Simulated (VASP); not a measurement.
Si2Ni (fluorite type), 3 atoms in the cell. It takes space group Fm-3m (No. 225, cubic). The conventional cell has a = 4.880 Å, b = 4.880 Å, c = 4.880 Å, α = 90.00°, β = 90.00°, γ = 90.00°. Within 2.8 Å of Ni (site symmetry m-3m) lie 8 Si at 2.11 Å. Si (site symmetry -43m) has 4 Ni at 2.11 Å and 6 Si at 2.44 Å within 2.8 Å. 

| Quantity | Value |
| --- | --- |
| Program | VASP 6.6.1 |
| Task | single point |
| Functional | PBE |
| Potentials or basis | VASP PAW PBE potentials, release 64 (Ni, Si) |
| Cutoff | 600 eV |
| k mesh | 10 × 10 × 10 |
| Occupations | fermi-dirac, width 0.05 eV |
| Spin | no spin polarisation |
| Dipole correction | no |
| Further INCAR settings | ALGO = Normal; EDIFF = 1e-06; NBANDS = 16 |

Potentials or basis: VASP PAW PBE potentials, release 64 (Ni, Si).

Command:

```sh
$ cat potpaw_PBE.64/Ni/POTCAR potpaw_PBE.64/Si/POTCAR > POTCAR
$ mpirun -np 1 vasp_std > vasp.out
```

Hardware: 1 thread of Intel Xeon 8481C, on a shared host.

How long does it take, and how much memory?

Wall time 32 s on 1 thread of Intel Xeon 8481C, with other jobs on the host, peak memory 0.17 GiB. Counts: scf iterations 14, k points 47.
